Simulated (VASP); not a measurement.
# CaO (Fm-3m) in VASP: further runs

The runs below take CaO through single point, with r2SCAN, PBE-based global hybrid with 25 % exact exchange.

Program: VASP 6.6.1. These are calculated values, not measurements. Logs are shortened: lines on timing, memory, paths and dates and some standing lists are left out, and cuts for length are marked.

### 1 The cell of the first run

Symmetry: Fm-3m, No. 225, cubic system. Conventional cell: a = 4.742 Å, b = 4.742 Å, c = 4.742 Å, α = 90.00°, β = 90.00°, γ = 90.00°. Ca (site symmetry m-3m) has 6 O at 2.37 Å within 3.1 Å. Within 3.1 Å of O (site symmetry m-3m) lie 6 Ca at 2.37 Å.

### 2 Single point, r2SCAN

The input, POSCAR:

```
CaO
1.0
    0.0000000000      2.3710712315      2.3710712315
    2.3710712315      0.0000000000      2.3710712315
    2.3710712315      2.3710712315      0.0000000000
Ca O
1 1
Direct
    0.0000000000      0.0000000000      0.0000000000
    0.5000000000      0.5000000000      0.5000000000
```

The input, INCAR.step1:

```
PREC = Accurate
ENCUT = 1480
ISMEAR = -1
SIGMA = 0.05
LREAL = False
LASPH = True
NELM = 120
NBANDS = 15
GGA = PE
ALGO = Normal
EDIFF = 1E-5
LWAVE = True
LCHARG = False
GGA_COMPAT = False
```

The input, INCAR.step2:

```
PREC = Accurate
ENCUT = 1480
EDIFF = 1E-6
ISMEAR = -1
SIGMA = 0.05
LREAL = False
LASPH = True
NELM = 120
ALGO = Normal
ISIF = 2
LWAVE = False
LCHARG = False
METAGGA = R2SCAN
LMIXTAU = True
NBANDS = 15
ISTART = 1
GGA_COMPAT = False
```

The input, KPOINTS:

```
Automatic mesh
0
Gamma
  10 10 10
```

Potentials or basis: VASP PAW PBE potentials, release 64 (Ca_sv, O_h).

Launch:

```
> cat potpaw_PBE.64/Ca_sv/POTCAR potpaw_PBE.64/O_h/POTCAR > POTCAR
> cp INCAR.step1 INCAR
> mpirun -np 1 vasp_std > vasp.out
> cp INCAR.step2 INCAR
> mpirun -np 1 vasp_std > vasp.out
```

OUTCAR:

```text
PREC = Accurate
   ENCUT = 1480
   EDIFF = 1E-6
   ISMEAR = -1
   LREAL = False
   LASPH = True
   NELM = 120
   ISIF = 2
   METAGGA = R2SCAN
   ISTART = 1

 ion  position               nearest neighbor table
   1  0.000  0.000  0.000-
   2  0.500  0.500  0.500-

  LATTYP: Found a face centered cubic cell.
 ALAT       =     4.7421424630

  Lattice vectors:

 A1 = (   0.0000000000,   2.3710712315,   2.3710712315)
 A2 = (   2.3710712315,   0.0000000000,   2.3710712315)
 A3 = (   2.3710712315,   2.3710712315,   0.0000000000)

Analysis of symmetry for initial positions (statically):
=====================================================================
 Subroutine PRICEL returns:
 Original cell was already a primitive cell.

 Routine SETGRP: Setting up the symmetry group for a
 face centered cubic supercell.

 Subroutine GETGRP returns: Found 48 space group operations
 (whereof 48 operations were pure point group operations)
 out of a pool of 48 trial point group operations.

The static configuration has the point symmetry O_h .

Analysis of symmetry for dynamics (positions and initial velocities):
=====================================================================
 Subroutine PRICEL returns:
 Original cell was already a primitive cell.

 Routine SETGRP: Setting up the symmetry group for a
 face centered cubic supercell.

 Subroutine GETGRP returns: Found 48 space group operations
 (whereof 48 operations were pure point group operations)
 out of a pool of 48 trial point group operations.

The dynamic configuration has the point symmetry O_h .

 Subroutine INISYM returns: Found 48 space group operations
 (whereof 48 operations are pure point group operations),
 and found     1 'primitive' translations

----------------------------------------------------------------------------------------

                                     Primitive cell

  volume of cell :      26.6602

  direct lattice vectors                    reciprocal lattice vectors
     0.000000000  2.371071232  2.371071232    -0.210875149  0.210875149  0.210875149
     2.371071232  0.000000000  2.371071232     0.210875149 -0.210875149  0.210875149
     2.371071232  2.371071232  0.000000000     0.210875149  0.210875149 -0.210875149

  length of vectors
     3.353201093  3.353201093  3.353201093     0.365246473  0.365246473  0.365246473

  position of ions in fractional coordinates (direct lattice)
     0.000000000  0.000000000  0.000000000
     0.500000000  0.500000000  0.500000000

  ion indices of the primitive-cell ions
   primitive index   ion index
                 1           1
                 2           2

----------------------------------------------------------------------------------------

 KPOINTS: Automatic mesh

Automatic generation of k-mesh.
 Grid dimensions read from file:
 generate k-points for:   10   10   10

 Generating k-lattice:

  Cartesian coordinates                     Fractional coordinates (reciprocal lattice)
    -0.021087515  0.021087515  0.021087515     0.100000000  0.000000000  0.000000000
     0.021087515 -0.021087515  0.021087515     0.000000000  0.100000000  0.000000000
     0.021087515  0.021087515 -0.021087515     0.000000000  0.000000000  0.100000000

  Length of vectors
     0.036524647  0.036524647  0.036524647

  Shift w.r.t. Gamma in fractional coordinates (k-lattice)
     0.000000000  0.000000000  0.000000000

 Subroutine IBZKPT returns following result:
 ===========================================

 Found     47 irreducible k-points:

 Following reciprocal coordinates:
            Coordinates               Weight
  0.000000  0.000000  0.000000      1.000000
  0.100000  0.000000  0.000000      8.000000
  0.200000  0.000000  0.000000      8.000000
  0.300000  0.000000  0.000000      8.000000
  0.400000  0.000000  0.000000      8.000000
  0.500000  0.000000  0.000000      4.000000
[... 16 lines left out ...]
  0.300000  0.300000  0.000000      6.000000
  0.400000  0.300000  0.000000     24.000000
 [... further k-points ...]
   k-points           NKPTS =     47   k-points in BZ     NKDIM =     47   number of bands    NBANDS=     15
   number of dos      NEDOS =    301   number of ions     NIONS =      2
   total plane-waves  NPLWV =  74088
   dimension x,y,z NGX =    42 NGY =   42 NGZ =   42
   dimension x,y,z NGXF=    84 NGYF=   84 NGZF=   84
   ions per type =               1   1
   NGX,Y,Z   is equivalent  to a cutoff of  20.82, 20.82, 20.82 a.u.
   NGXF,Y,Z  is equivalent  to a cutoff of  41.65, 41.65, 41.65 a.u.
 SYSTEM =  unknown system
   PREC   = accura    normal or accurate (medium, high low for compatibility)
   ISTART =      1    job   : 0-new  1-cont  2-samecut
   ICHARG =      0    charge: 1-file 2-atom 10-const
   ISPIN  =      1    spin polarized calculation?
   LNONCOLLINEAR =      F non collinear calculations
   LSORBIT =      F    spin-orbit coupling
   LASPH  =      T    aspherical Exc in radial PAW
   ENCUT  = 1480.0 eV 108.78 Ry   10.43 a.u.  10.52 10.52 10.52*2*pi/ulx,y,z
   NELM   =    120;   NELMIN=  2; NELMDL=  0     # of ELM steps
   EDIFF  = 0.1E-05   stopping-criterion for ELM
   LREAL  =      F    real-space projection
   EDIFFG = 0.1E-04   stopping-criterion for IOM
   NSW    =      0    number of steps for IOM
   IBRION =     -1    ionic relax: 0-MD 1-quasi-New 2-CG
   NFREE  =      0    steps in history (QN), initial steepest desc. (CG)
   ISIF   =      2    stress and relaxation
   ISYM   =      2    0-nonsym 1-usesym 2-fastsym
   POTIM  = 0.5000    time-step for ionic-motion
   TEBEG  =    0.0;   TEEND  =   0.0 temperature during run
   PSTRESS=    0.0 pullay stress
   NELECT =      16.0000    total number of electrons
   NUPDOWN=      -1.0000    fix difference up-down
   EMIN   =  10.00;   EMAX   =-10.00  energy-range for DOS
   EFERMI =   0.00;   METHOD = LEGACY
   ISMEAR =    -1;   SIGMA  =   0.05  broadening in eV -4-tet -1-fermi 0-gaus
   EFERMI_NEDOS =   21; number of points for ismear=-14 and -15
   IALGO  =     38    algorithm
   IMIX   =      4    mixing-type and parameters
     AMIX     =   0.40;   BMIX     =  1.00
     AMIX_MAG =   1.60;   BMIX_MAG =  1.00
  volume/ion in A,a.u.               =      13.33        89.96
  Fermi-wavevector in a.u.,A,eV,Ry     =   1.380894  2.609511 25.944503  1.906867
  Thomas-Fermi vector in A             =   2.505728
   LORBIT       =      0    0 simple, 1 ext, 2 COOP (PROOUT), +10 PAW based schemes
   METAGGA = R2SCAN    functional components
   LHFCALC =     F    Hartree Fock is set to
   AEXX    =    0.0000 exact exchange contribution
   IVDW    =     0    specifies the selected vdW correction
   LEPSILON=     F    determine dielectric tensor
   LRPA    =     F    only Hartree local field effects (RPA)
 non-spin polarized calculation
  energy-cutoff  :     1480.00
  volume of cell :       26.66
 maximum number of plane-waves:      3479
   NGX = 21   NGY = 21   NGZ = 21

 number of electron      16.0000001 magnetization

 Free energy of the ion-electron system (eV)
  ---------------------------------------------------
  ext. energy  EPLUGINS =         0.00000000
  ---------------------------------------------------
  free energy    TOTEN  =       -19.44852325 eV

  energy without entropy =      -19.44852325  energy(sigma->0) =      -19.44852325

 E-fermi :   3.6362     XC(G=0): -11.2921

 val. band max:        2.5315351569   @ k =   0.0000   0.0000   0.0000
 cond. band min:       6.7114957996   @ k =   0.5000   0.5000   0.0000
 fundamental gap:      4.1799606427
 Fermi energy:         3.6362008971

 k-point     1 :       0.0000    0.0000    0.0000
  band No.  band energies     occupation
      1     -36.3542      2.00000
      2     -16.2150      2.00000
      3     -16.2150      2.00000
      4     -16.2150      2.00000
      5     -14.0193      2.00000
      6       2.5315      2.00000
      7       2.5315      2.00000
      8       2.5315      2.00000
      9       8.3095      0.00000
     10       9.4891      0.00000
     11       9.4891      0.00000
     12       9.4891      0.00000
     13      11.1572      0.00000
     14      11.1572      0.00000
     15      18.5757      0.00000

 k-point     2 :       0.1000    0.0000    0.0000
  band No.  band energies     occupation
      1     -36.3427      2.00000
      2     -16.4176      2.00000
      3     -16.2204      2.00000
      4     -16.2204      2.00000
      5     -13.8123      2.00000
      6       2.1780      2.00000
      7       2.3842      2.00000
      8       2.3842      2.00000
      9       8.7684      0.00000
     10       9.4535      0.00000
     11       9.6733      0.00000
     12       9.6733      0.00000
     13      11.4178      0.00000
     14      11.4178      0.00000
     15      19.0186      0.00000

 k-point     3 :       0.2000    0.0000    0.0000
  band No.  band energies     occupation
      1     -36.3125      2.00000
      2     -16.8386      2.00000
      3     -16.2344      2.00000
      4     -16.2344      2.00000
      5     -13.3787      2.00000
      6       1.3986      2.00000
      7       2.0296      2.00000
      8       2.0296      2.00000
      9       9.4364      0.00000
     10       9.8882      0.00000
     11      10.1833      0.00000
     12      10.1833      0.00000
     13      12.0945      0.00000
     14      12.0945      0.00000
     15      19.7292      0.00000
[... 343 lines left out ...]
 k-point    23 :       0.3000    0.3000    0.0000
  band No.  band energies     occupation
      1     -36.2505      2.00000
      2     -16.9554      2.00000
      3     -16.3849      2.00000
      4     -16.3849      2.00000
      5     -13.3807      2.00000
      6       0.7550      2.00000
      7       2.1930      2.00000
      8       2.1930      2.00000
      9       7.4607      0.00000
     10      10.6708      0.00000
     11      11.9330      0.00000
     12      12.0291      0.00000
     13      12.0291      0.00000
     14      14.1423      0.00000
     15      21.5446      0.00000

 k-point    24 :       0.4000    0.3000    0.0000
  band No.  band energies     occupation
      1     -36.2270      2.00000
      2     -17.0155      2.00000
      3     -16.4428      2.00000
      4     -16.4105      2.00000
      5     -13.4019      2.00000
      6       0.8370      2.00000
      7       1.9779      2.00000
      8       2.0757      2.00000
      9       7.4239      0.00000
     10      11.2381      0.00000
     11      12.2781      0.00000
     12      12.3531      0.00000
     13      12.4894      0.00000
     14      14.5696      0.00000
     15      19.7859      0.00000

 [... further k-points ...]

------------------------ aborting loop because EDIFF is reached ----------------------------------------

  FORCE on cell =-STRESS in cart. coord.  units (eV):
  Direction    XX          YY          ZZ          XY          YZ          ZX
  --------------------------------------------------------------------------------------
  -------------------------------------------------------------------------------------
  Total        0.8819451      0.8819451      0.8819451     -0.0000000      0.0000000      0.0000000
  in kB       53.0015204     53.0015204     53.0015204     -0.0000000      0.0000000      0.0000000
  external PRESSURE =      53.0015204 kB  Pullay stress =       0.0000000 kB

 VOLUME and BASIS-vectors are now :
 -----------------------------------------------------------------------------
  energy-cutoff  :     1480.00
  volume of cell :       26.66
      direct lattice vectors                 reciprocal lattice vectors
     0.000000000  2.371071232  2.371071232    -0.210875149  0.210875149  0.210875149
     2.371071232  0.000000000  2.371071232     0.210875149 -0.210875149  0.210875149
     2.371071232  2.371071232  0.000000000     0.210875149  0.210875149 -0.210875149

 POSITION                                       TOTAL-FORCE (eV/Angst)
 -----------------------------------------------------------------------------------
      0.00000      0.00000      0.00000        -0.000000     -0.000000     -0.000000
      2.37107      2.37107      2.37107         0.000000      0.000000      0.000000
 -----------------------------------------------------------------------------------
    total drift:                               -0.000000     -0.000000     -0.000000

  FREE ENERGIE OF THE ION-ELECTRON SYSTEM (eV)
  ---------------------------------------------------
  free  energy   TOTEN  =       -19.4485232467 eV

  energy  without entropy=      -19.4485232467  energy(sigma->0) =      -19.44852325
```

It took 9.2 min on 1 thread of Intel Xeon Platinum 8259CL at 2.50GHz (Skylake/Cascade Lake), shared host; peak memory 0.35 GiB.

What came out:

```
Free energy            : -19.4485 eV
Pressure               : 5.3 GPa
Band gap on the k mesh : 4.18 eV (least direct gap 4.54 eV)
```

Caveat: the cell stands under pressure; the PAW data sets were made with another functional, which shifts forces and pressure a little. A k mesh can miss the band edges.

### 3 Single point, PBE-based global hybrid with 25 % exact exchange

This run uses another cell than the first one, of 13.89 Å³/atom.

The input, POSCAR:

```
CaO
1.0
    0.0000000000      2.4035556960      2.4035556960
    2.4035556960      0.0000000000      2.4035556960
    2.4035556960      2.4035556960      0.0000000000
Ca O
1 1
Direct
    0.0000000000      0.0000000000      0.0000000000
    0.5000000000      0.5000000000      0.5000000000
```

The input, INCAR.step1:

```
SYSTEM = CaO
PREC = Accurate ; ENCUT = 520
EDIFF = 1E-5 ; ISMEAR = -1
SIGMA = 0.05 ; LREAL = .False.
LASPH = .True. ; NELM = 80
ALGO = Normal ; ISIF = 2
LWAVE = .True. ; LCHARG = .False.
NBANDS = 15 ; GGA = PE
```

The input, INCAR.step2:

```
SYSTEM = CaO
PREC = Accurate ; ENCUT = 520
EDIFF = 1E-6 ; ISMEAR = -1
SIGMA = 0.05 ; LREAL = .False.
LASPH = .True. ; NELM = 80
ALGO = Normal ; ISIF = 2
LWAVE = .False. ; LCHARG = .False.
GGA = PE ; LHFCALC = .True.
AEXX = 0.25 ; PRECFOCK = Normal
NBANDS = 15 ; ISTART = 1
```

The input, KPOINTS:

```
regular mesh
0
Gamma
  6 6 6
  0 0 0
```

Potentials or basis: VASP PAW PBE potentials, release 64 (Ca_sv, O).

Launch:

```
> cat potpaw_PBE.64/Ca_sv/POTCAR potpaw_PBE.64/O/POTCAR > POTCAR
> cp INCAR.step1 INCAR
> mpirun -np 1 vasp_std > vasp.out
> cp INCAR.step2 INCAR
> mpirun -np 1 vasp_std > vasp.out
```

Run time: 22 min. Hardware: 1 thread of Intel Xeon Platinum 8488C (Sapphire Rapids), shared host; peak memory 0.18 GiB.

It converged, with:

```
Free energy            : -15.4609 eV
Pressure               : -0.1 GPa
Band gap on the k mesh : 6.05 eV (least direct gap 6.48 eV)
```

Levels at points of the mesh, in eV from the valence-band top:
```csv
k point,band 5,band 6,band 7,band 8,band 9,band 10,band 11,band 12
"(0.00, 0.00, 0.00)",-17.06,0.00,0.00,0.00,6.95,8.96,8.96,8.96
"(0.50, 0.00, 0.00)",-15.65,-2.85,-1.28,-1.28,9.82,10.80,11.38,11.38
"(0.50, 0.50, 0.00)",-16.80,-1.47,-0.43,-0.43,6.05,10.92,11.92,12.72
```

Caveat: the PAW data sets were made with another functional, which shifts forces and pressure a little.
